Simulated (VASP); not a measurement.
# BaTiO3 (P4mm) in VASP: notebook, part 2 of 2

VASP 6.6.1. The steps go on from the part before.

## Step 3: Single point, HSE06 (strain +4.0%)

Input file POSCAR:

```
BaTiO3
1.0
    4.1309223057      0.0000000000      0.0000000000
    0.0000000000      4.1309223057      0.0000000000
    0.0000000000      0.0000000000      4.2775053592
Ba Ti O
1 1 3
Direct
    0.5000000000      0.5000000000      0.5992265788
    0.0000000000      0.0000000000      0.1131517011
    0.0000000000      0.5000000000      0.0601059896
    0.5000000000      0.0000000000      0.0601059896
    0.0000000000      0.0000000000      0.5274067309
```

Input file INCAR.step1:

```
SYSTEM = BaTiO3
PREC = Accurate
ENCUT = 520
EDIFF = 1E-5
ISMEAR = 0
SIGMA = 0.01
LREAL = .False.
LASPH = .True.
NELM = 100
ALGO = Normal
ISIF = 2
LWAVE = .True.
LCHARG = .False.
NBANDS = 28
GGA = PE
KPAR = 2
```

Input file INCAR.step2:

```
SYSTEM = BaTiO3
PREC = Accurate
ENCUT = 520
EDIFF = 1E-7
ISMEAR = 0
SIGMA = 0.01
LREAL = .False.
LASPH = .True.
NELM = 100
ALGO = Normal
ISIF = 2
LWAVE = .False.
LCHARG = .False.
GGA = PE
LHFCALC = .True.
HFSCREEN = 0.2079
PRECFOCK = Fast
NBANDS = 28
ISTART = 1
KPAR = 2
```

Input file KPOINTS:

```
Automatic mesh
0
Gamma
  4 4 4
  0 0 0
```

Potentials or basis: VASP PAW PBE potentials, release 64 (Ba_sv, Ti_sv, O).

Command:

```sh
$ cat potpaw_PBE.64/Ba_sv/POTCAR potpaw_PBE.64/Ti_sv/POTCAR potpaw_PBE.64/O/POTCAR > POTCAR
$ cp INCAR.step1 INCAR
$ mpirun -np 2 vasp_std > vasp.out
$ cp INCAR.step2 INCAR
$ mpirun -np 2 vasp_std > vasp.out
```

OUTCAR:

```text
SYSTEM = BaTiO3
   PREC = Accurate
   ENCUT = 520
   EDIFF = 1E-7
   ISMEAR = 0
   LREAL = .False.
   LASPH = .True.
   NELM = 100
   ISIF = 2
   GGA = PE
   LHFCALC = .True.
   HFSCREEN = 0.2079
   PRECFOCK = Fast
   ISTART = 1

 ion  position               nearest neighbor table
   1  0.500  0.500  0.599-   3 2.86   4 2.86   4 2.86   3 2.86   5 2.94   5 2.94   5 2.94   5 2.94
                             3 3.10   4 3.10   3 3.10   4 3.10   2 3.59   2 3.59   2 3.59   2 3.59
   2  0.000  0.000  0.113-   5 1.77   4 2.08   3 2.08   3 2.08   4 2.08   1 3.59   1 3.59   1 3.59
                             1 3.59   1 3.66   1 3.66   1 3.66   1 3.66
   3  0.000  0.500  0.060-   2 2.08   2 2.08   1 2.86   1 2.86   1 3.10   1 3.10
   4  0.500  0.000  0.060-   2 2.08   2 2.08   1 2.86   1 2.86   1 3.10   1 3.10
   5  0.000  0.000  0.527-   2 1.77   1 2.94   1 2.94   1 2.94   1 2.94

  LATTYP: Found a simple tetragonal cell.
 ALAT       =     4.1309223057
 C/A-ratio  =     1.0354843405

  Lattice vectors:

 A1 = (   4.1309223057,   0.0000000000,   0.0000000000)
[... 183 lines left out ...]
  energy without entropy =      -48.10307749  energy(sigma->0) =      -48.10307749

 E-fermi :   2.2518     XC(G=0):  -8.6917

 val. band max:        2.1345549280   @ k =   0.5000   0.5000   0.5000
 cond. band min:       5.2412616327   @ k =   0.0000   0.0000   0.0000
 fundamental gap:      3.1067067047
 Fermi energy:         2.2517500447

 k-point     1 :       0.0000    0.0000    0.0000
  band No.  band energies     occupation
      1     -59.1438      2.00000
      2     -33.8698      2.00000
      3     -33.6307      2.00000
      4     -33.6307      2.00000
      5     -24.7011      2.00000
      6     -16.4284      2.00000
[... 547 lines left out ...]
     27      10.3737      0.00000
     28      10.9840      0.00000

------------------------ aborting loop because EDIFF is reached ----------------------------------------

  FORCE on cell =-STRESS in cart. coord.  units (eV):
  Direction    XX          YY          ZZ          XY          YZ          ZX
  --------------------------------------------------------------------------------------
  -------------------------------------------------------------------------------------
  Total       -6.8174930     -6.8174930     -3.9709329      0.0000000      0.0000000      0.0000000
  in kB     -149.6410216   -149.6410216    -87.1602603      0.0000000      0.0000000      0.0000000
  external PRESSURE =    -128.8141012 kB  Pullay stress =       0.0000000 kB

 VOLUME and BASIS-vectors are now :
 -----------------------------------------------------------------------------
  energy-cutoff  :      520.00
  volume of cell :       72.99
      direct lattice vectors                 reciprocal lattice vectors
     4.130922306  0.000000000  0.000000000     0.242076690  0.000000000  0.000000000
     0.000000000  4.130922306  0.000000000     0.000000000  0.242076690  0.000000000
     0.000000000  0.000000000  4.277505359     0.000000000  0.000000000  0.233781121

 POSITION                                       TOTAL-FORCE (eV/Angst)
 -----------------------------------------------------------------------------------
      2.06546      2.06546      2.56319         0.000000      0.000000     -0.005319
      0.00000      0.00000      0.48401        -0.000000     -0.000000      0.308633
      0.00000      2.06546      0.25710         0.000000      0.000000      0.024254
      2.06546      0.00000      0.25710         0.000000      0.000000      0.024254
      0.00000      0.00000      2.25599         0.000000      0.000000     -0.351821
 -----------------------------------------------------------------------------------
    total drift:                               -0.000000      0.000001     -0.002632

  FREE ENERGIE OF THE ION-ELECTRON SYSTEM (eV)
  ---------------------------------------------------
  free  energy   TOTEN  =       -48.1030774948 eV

  energy  without entropy=      -48.1030774948  energy(sigma->0) =      -48.10307749
```

OSZICAR.step1:

```text
N       E                     dE             d eps       ncg     rms          rms(c)
DAV:   1     0.420622537113E+03    0.42062E+03   -0.19293E+04  1008   0.149E+03
DAV:   2    -0.694853489034E+01   -0.42757E+03   -0.40711E+03  1208   0.408E+02
DAV:   3    -0.490539068973E+02   -0.42105E+02   -0.41844E+02  1396   0.131E+02
DAV:   4    -0.506745579704E+02   -0.16207E+01   -0.16171E+01  1520   0.229E+01
DAV:   5    -0.507077016117E+02   -0.33144E-01   -0.33137E-01  1372   0.274E+00    0.224E+01
DAV:   6    -0.404481690970E+02    0.10260E+02   -0.61038E+01  1496   0.651E+01    0.112E+01
DAV:   7    -0.401902618647E+02    0.25791E+00   -0.14771E+01  1360   0.284E+01    0.691E+00
DAV:   8    -0.399231954666E+02    0.26707E+00   -0.65976E-01  1256   0.693E+00    0.405E+00
DAV:   9    -0.399380394500E+02   -0.14844E-01   -0.84630E-01  1476   0.834E+00    0.250E+00
DAV:  10    -0.398731581232E+02    0.64881E-01   -0.23328E-01  1392   0.438E+00    0.716E-01
DAV:  11    -0.398677153326E+02    0.54428E-02   -0.26289E-02  1372   0.153E+00    0.321E-01
DAV:  12    -0.398665011719E+02    0.12142E-02   -0.61240E-03  1144   0.474E-01    0.665E-02
DAV:  13    -0.398667136624E+02   -0.21249E-03   -0.52945E-04  1376   0.195E-01    0.104E-01
DAV:  14    -0.398665512688E+02    0.16239E-03   -0.61038E-04  1336   0.235E-01    0.960E-03
DAV:  15    -0.398665544962E+02   -0.32274E-05   -0.26232E-05  1044   0.394E-02
   1 F= -.39866554E+02 E0= -.39866554E+02  d E =-.518636E-76
```

Run time: 16 min. Hardware: 2 MPI ranks of AMD EPYC 9R45 (Zen 5), shared host; peak memory 0.29 GiB.

What came out:

* Free energy: -48.1031 eV
* Pressure: -12.9 GPa
* Largest force: 0.352 eV/Å
* Band gap on the k mesh: 3.11 eV (least direct gap 3.65 eV)

Forces in eV/Å, atoms in the order of the input:
```
Ba   0.000  0.000 -0.005
Ti   0.000  0.000  0.309
O    0.000  0.000  0.024
O    0.000  0.000  0.024
O    0.000  0.000 -0.352
```

Stress tensor (GPa, compression positive):
```
-14.96   0.00   0.00
  0.00 -14.96   0.00
  0.00   0.00  -8.72
```

Levels at points of the mesh, in eV from the valence-band top:
| k point | band 16 | band 17 | band 18 | band 19 | band 20 | band 21 | band 22 | band 23 | band 24 | band 25 |
| --- | --- | --- | --- | --- | --- | --- | --- | --- | --- | --- |
| (0.00, 0.00, 0.00) | -2.09 | -1.24 | -1.18 | -0.54 | -0.54 | 3.11 | 3.93 | 3.93 | 4.85 | 5.43 |
| (0.50, 0.00, 0.00) | -1.84 | -1.82 | -1.77 | -1.59 | -1.55 | 3.95 | 4.60 | 4.74 | 5.21 | 6.22 |
| (0.50, 0.50, 0.00) | -3.06 | -2.44 | -1.37 | -1.37 | -0.06 | 4.80 | 4.80 | 5.08 | 5.14 | 8.25 |
| (0.00, 0.00, 0.50) | -2.62 | -2.06 | -1.84 | -0.72 | -0.72 | 3.23 | 4.86 | 4.88 | 4.88 | 6.88 |
| (0.50, 0.00, 0.50) | -2.41 | -2.02 | -1.20 | -1.09 | -0.57 | 4.66 | 4.89 | 5.03 | 5.60 | 8.07 |
| (0.50, 0.50, 0.50) | -3.05 | -2.70 | -0.51 | -0.51 | 0.00 | 5.25 | 5.25 | 5.26 | 6.93 | 7.60 |

Caveat: the cell differs from its parent crystal (strain +4.0%); the stress differs along the axes, from -15 to -9 GPa; the PAW data sets were made with another functional, which shifts forces and pressure a little; spin-orbit coupling is left out, which moves the levels of the heavy elements.
